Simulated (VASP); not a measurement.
# TiC (zincblende type) (I-4m2) in VASP: single point with PBE

Aim: the single point of TiC (zincblende type) with PBE.

Program: VASP 6.6.1. These are calculated values, not measurements. Logs are shortened: lines on timing, memory, paths and dates and some standing lists are left out, and cuts for length are marked.

**1. The cell of the first run**

The structure is tetragonal, space group I-4m2 (No. 119). The conventional cell has a = 3.395 Å, b = 3.395 Å, c = 4.586 Å, α = 90.00°, β = 90.00°, γ = 90.00°. Ti (site symmetry -4m2) has 4 C at 2.05 Å within 2.7 Å. C (site symmetry -4m2) has 4 Ti at 2.05 Å within 2.7 Å.

**2. Single point, PBE (z stretched by -3 % at fixed volume)**

Input file INCAR:

```
ALGO = Normal
EDIFF = 1E-6
ENCUT = 520
GGA = PE
ISIF = 2
ISMEAR = -1
LASPH = True
LCHARG = True
LELF = True
LREAL = False
LVHAR = True
LWAVE = False
NBANDS = 15
NELM = 100
PREC = Accurate
SIGMA = 0.05
```

Input file KPOINTS:

```
k-points
0
Gamma
  15 15 15
```

Input file POSCAR:

```
TiC
1.0
    0.0000000000      2.4004076623      2.2932035521
    2.4004076623      0.0000000000      2.2932035521
    2.4004076623      2.4004076623      0.0000000000
Ti C
1 1
Direct
    0.0000000000      0.0000000000      0.0000000000
    0.2500000000      0.2500000000      0.2500000000
```

Potentials or basis: VASP PAW PBE potentials, release 64 (Ti_sv, C).

Command:

```bash
$ cat potpaw_PBE.64/Ti_sv/POTCAR potpaw_PBE.64/C/POTCAR > POTCAR
$ mpirun -np 1 vasp_std > vasp.out
```

OUTCAR:

```text
EDIFF = 1E-6
   ENCUT = 520
   GGA = PE
   ISIF = 2
   ISMEAR = -1
   LASPH = True
   LREAL = False
   NELM = 100
   PREC = Accurate

 ion  position               nearest neighbor table
   1  0.000  0.000  0.000-   2 2.05   2 2.05   2 2.05   2 2.05
   2  0.250  0.250  0.250-   1 2.05   1 2.05   1 2.05   1 2.05

  LATTYP: Found a body centered tetragonal cell.
 ALAT       =     3.3946890712
 C/A-ratio  =     1.3510536629

  Lattice vectors:

 A1 = (   0.0000000000,  -2.4004076623,  -2.2932035521)
 A2 = (   0.0000000000,   2.4004076623,  -2.2932035521)
 A3 = (   2.4004076623,   0.0000000000,   2.2932035521)

Analysis of symmetry for initial positions (statically):
=====================================================================
 Subroutine PRICEL returns:
 Original cell was already a primitive cell.

 Routine SETGRP: Setting up the symmetry group for a
 body centered tetragonal supercell.

 Subroutine GETGRP returns: Found  8 space group operations
 (whereof  8 operations were pure point group operations)
 out of a pool of 16 trial point group operations.

The static configuration has the point symmetry D_2d.

Analysis of symmetry for dynamics (positions and initial velocities):
=====================================================================
 Subroutine PRICEL returns:
 Original cell was already a primitive cell.

 Routine SETGRP: Setting up the symmetry group for a
 body centered tetragonal supercell.

 Subroutine GETGRP returns: Found  8 space group operations
 (whereof  8 operations were pure point group operations)
 out of a pool of 16 trial point group operations.

The dynamic configuration has the point symmetry D_2d.

 Subroutine INISYM returns: Found  8 space group operations
 (whereof  8 operations are pure point group operations),
 and found     1 'primitive' translations

----------------------------------------------------------------------------------------

                                     Primitive cell

  volume of cell :      26.4267

  direct lattice vectors                    reciprocal lattice vectors
     0.000000000  2.400407662  2.293203552    -0.208297952  0.208297952  0.218035595
     2.400407662  0.000000000  2.293203552     0.208297952 -0.208297952  0.218035595
     2.400407662  2.400407662  0.000000000     0.208297952  0.208297952 -0.218035595

  length of vectors
     3.319749912  3.319749912  3.394689071     0.366490920  0.366490920  0.366490920

  position of ions in fractional coordinates (direct lattice)
     0.000000000  0.000000000  0.000000000
     0.250000000  0.250000000  0.250000000

  ion indices of the primitive-cell ions
   primitive index   ion index
                 1           1
                 2           2

----------------------------------------------------------------------------------------

 KPOINTS: k-points

Automatic generation of k-mesh.
 Grid dimensions read from file:
 generate k-points for:   15   15   15

 Generating k-lattice:

  Cartesian coordinates                     Fractional coordinates (reciprocal lattice)
    -0.013886530  0.013886530  0.014535706     0.066666667  0.000000000  0.000000000
     0.013886530 -0.013886530  0.014535706     0.000000000  0.066666667  0.000000000
     0.013886530  0.013886530 -0.014535706     0.000000000  0.000000000  0.066666667

  Length of vectors
     0.024432728  0.024432728  0.024432728

  Shift w.r.t. Gamma in fractional coordinates (k-lattice)
     0.000000000  0.000000000  0.000000000

 Subroutine IBZKPT returns following result:
 ===========================================

 Found    288 irreducible k-points:

 Following reciprocal coordinates:
            Coordinates               Weight
  0.000000  0.000000  0.000000      1.000000
  0.066667  0.000000  0.000000      8.000000
  0.133333 -0.000000  0.000000      8.000000
  0.200000  0.000000  0.000000      8.000000
  0.266667 -0.000000  0.000000      8.000000
  0.333333  0.000000  0.000000      8.000000
[... 16 lines left out ...]
  0.133333  0.133333  0.000000      2.000000
  0.200000  0.133333  0.000000      8.000000
 [... further k-points ...]
   k-points           NKPTS =    288   k-points in BZ     NKDIM =    288   number of bands    NBANDS=     15
   number of dos      NEDOS =    301   number of ions     NIONS =      2
   total plane-waves  NPLWV =  21952
   dimension x,y,z NGX =    28 NGY =   28 NGZ =   28
   dimension x,y,z NGXF=    56 NGYF=   56 NGZF=   56
   ions per type =               1   1
   NGX,Y,Z   is equivalent  to a cutoff of  14.02, 14.02, 13.71 a.u.
   NGXF,Y,Z  is equivalent  to a cutoff of  28.04, 28.04, 27.42 a.u.
 SYSTEM =  unknown system
   PREC   = accura    normal or accurate (medium, high low for compatibility)
   ISTART =      0    job   : 0-new  1-cont  2-samecut
   ICHARG =      2    charge: 1-file 2-atom 10-const
   ISPIN  =      1    spin polarized calculation?
   LNONCOLLINEAR =      F non collinear calculations
   LSORBIT =      F    spin-orbit coupling
   LASPH  =      T    aspherical Exc in radial PAW
   ENCUT  =  520.0 eV  38.22 Ry    6.18 a.u.   6.17  6.17  6.31*2*pi/ulx,y,z
   NELM   =    100;   NELMIN=  2; NELMDL= -5     # of ELM steps
   EDIFF  = 0.1E-05   stopping-criterion for ELM
   LREAL  =      F    real-space projection
   EDIFFG = 0.1E-04   stopping-criterion for IOM
   NSW    =      0    number of steps for IOM
   IBRION =     -1    ionic relax: 0-MD 1-quasi-New 2-CG
   NFREE  =      0    steps in history (QN), initial steepest desc. (CG)
   ISIF   =      2    stress and relaxation
   ISYM   =      2    0-nonsym 1-usesym 2-fastsym
   POTIM  = 0.5000    time-step for ionic-motion
   TEBEG  =    0.0;   TEEND  =   0.0 temperature during run
   PSTRESS=    0.0 pullay stress
   NELECT =      16.0000    total number of electrons
   NUPDOWN=      -1.0000    fix difference up-down
   EMIN   =  10.00;   EMAX   =-10.00  energy-range for DOS
   EFERMI =   0.00;   METHOD = LEGACY
   ISMEAR =    -1;   SIGMA  =   0.05  broadening in eV -4-tet -1-fermi 0-gaus
   EFERMI_NEDOS =   21; number of points for ismear=-14 and -15
   IALGO  =     38    algorithm
   IMIX   =      4    mixing-type and parameters
     AMIX     =   0.40;   BMIX     =  1.00
     AMIX_MAG =   1.60;   BMIX_MAG =  1.00
  volume/ion in A,a.u.               =      13.21        89.17
  Fermi-wavevector in a.u.,A,eV,Ry     =   1.384950  2.617175 26.097134  1.918085
  Thomas-Fermi vector in A             =   2.509406
   LORBIT       =      0    0 simple, 1 ext, 2 COOP (PROOUT), +10 PAW based schemes
   GGA     = PE    functional components
   LHFCALC =     F    Hartree Fock is set to
   AEXX    =    0.0000 exact exchange contribution
   IVDW    =     0    specifies the selected vdW correction
   LEPSILON=     F    determine dielectric tensor
   LRPA    =     F    only Hartree local field effects (RPA)
 non-spin polarized calculation
  energy-cutoff  :      520.00
  volume of cell :       26.43
 maximum number of plane-waves:       726
 NGX is ok and might be reduce to    28

 number of electron      16.0000004 magnetization

 Free energy of the ion-electron system (eV)
  ---------------------------------------------------
  ext. energy  EPLUGINS =         0.00000000
  ---------------------------------------------------
  free energy    TOTEN  =       -17.35592152 eV

  energy without entropy =      -17.35574756  energy(sigma->0) =      -17.35583454

 E-fermi :   6.0947     XC(G=0): -11.0662

 val. band max:        5.8842589606   @ k =   0.4667   0.0000   0.4667
 cond. band min:       6.3445227167   @ k =  -0.2000   0.4667   0.3333
 fundamental gap:      0.4602637561
 Fermi energy:         6.0947431489

 k-point     1 :       0.0000    0.0000    0.0000
  band No.  band energies     occupation
      1     -50.3740      2.00000
      2     -26.5397      2.00000
      3     -26.5280      2.00000
      4     -26.5280      2.00000
      5      -4.4800      2.00000
      6       3.8632      2.00000
      7       3.8632      2.00000
      8       3.9684      2.00000
      9       8.0134      0.00000
     10       8.2648      0.00000
     11      11.6736      0.00000
     12      13.5704      0.00000
     13      13.5704      0.00000
     14      13.8213      0.00000
     15      20.9667      0.00000

 k-point     2 :       0.0667    0.0000    0.0000
  band No.  band energies     occupation
      1     -50.3730      2.00000
      2     -26.5456      2.00000
      3     -26.5330      2.00000
      4     -26.5297      2.00000
      5      -4.4142      2.00000
      6       3.8038      2.00000
      7       3.8918      2.00000
      8       3.9810      2.00000
      9       7.9928      0.00000
     10       8.2361      0.00000
     11      11.8324      0.00000
     12      13.4576      0.00000
     13      13.5459      0.00000
     14      13.7552      0.00000
     15      20.5126      0.00000

 k-point     3 :       0.1333   -0.0000    0.0000
  band No.  band energies     occupation
      1     -50.3700      2.00000
      2     -26.5704      2.00000
      3     -26.5386      2.00000
      4     -26.5344      2.00000
      5      -4.2249      2.00000
      6       3.6062      2.00000
      7       3.9689      2.00000
      8       4.0659      2.00000
      9       7.9515      0.00000
     10       8.1689      0.00000
     11      12.1293      0.00000
     12      13.2301      0.00000
     13      13.4551      0.00000
     14      13.6043      0.00000
     15      19.4100      0.00000
[... 343 lines left out ...]
 k-point    23 :       0.1333    0.1333    0.0000
  band No.  band energies     occupation
      1     -50.3682      2.00000
      2     -26.5766      2.00000
      3     -26.5432      2.00000
      4     -26.5432      2.00000
      5      -4.1246      2.00000
      6       3.4988      2.00000
      7       4.0417      2.00000
      8       4.0417      2.00000
      9       7.9102      0.00000
     10       8.1558      0.00000
     11      12.5014      0.00000
     12      13.1418      0.00000
     13      13.1418      0.00000
     14      13.6658      0.00000
     15      19.9062      0.00000

 k-point    24 :       0.2000    0.1333    0.0000
  band No.  band energies     occupation
      1     -50.3647      2.00000
      2     -26.6022      2.00000
      3     -26.5511      2.00000
      4     -26.5495      2.00000
      5      -3.9050      2.00000
      6       3.2795      2.00000
      7       4.1474      2.00000
      8       4.1540      2.00000
      9       7.7528      0.00000
     10       8.2191      0.00000
     11      12.4567      0.00000
     12      12.8790      0.00000
     13      13.1555      0.00000
     14      13.6465      0.00000
     15      19.1152      0.00000

 [... further k-points ...]

------------------------ aborting loop because EDIFF is reached ----------------------------------------

  FORCE on cell =-STRESS in cart. coord.  units (eV):
  Direction    XX          YY          ZZ          XY          YZ          ZX
  --------------------------------------------------------------------------------------
  -------------------------------------------------------------------------------------
  Total       -0.0978299     -0.0978299      0.1125281      0.0000000      0.0000000     -0.0000000
  in kB       -5.9311583     -5.9311583      6.8222731      0.0000000      0.0000000     -0.0000000
  external PRESSURE =      -1.6800145 kB  Pullay stress =       0.0000000 kB

 VOLUME and BASIS-vectors are now :
 -----------------------------------------------------------------------------
  energy-cutoff  :      520.00
  volume of cell :       26.43
      direct lattice vectors                 reciprocal lattice vectors
     0.000000000  2.400407662  2.293203552    -0.208297952  0.208297952  0.218035595
     2.400407662  0.000000000  2.293203552     0.208297952 -0.208297952  0.218035595
     2.400407662  2.400407662  0.000000000     0.208297952  0.208297952 -0.218035595

 POSITION                                       TOTAL-FORCE (eV/Angst)
 -----------------------------------------------------------------------------------
      0.00000      0.00000      0.00000        -0.000000     -0.000000     -0.000000
      1.20020      1.20020      1.14660         0.000000      0.000000      0.000000
 -----------------------------------------------------------------------------------
    total drift:                                0.000001      0.000001      0.000000

  FREE ENERGIE OF THE ION-ELECTRON SYSTEM (eV)
  ---------------------------------------------------
  free  energy   TOTEN  =       -17.3559215193 eV

  energy  without entropy=      -17.3557475558  energy(sigma->0) =      -17.35583454
```

Wall time 1.8 min (1 thread of Intel Xeon Platinum 8259CL at 2.50GHz (Skylake/Cascade Lake), shared host); peak memory 0.25 GiB.

Results:

```
Free energy            : -17.3559 eV
Pressure               : -0.2 GPa
Band gap on the k mesh : 0.46 eV (least direct gap 0.50 eV)
```

 A k mesh can miss the band edges.
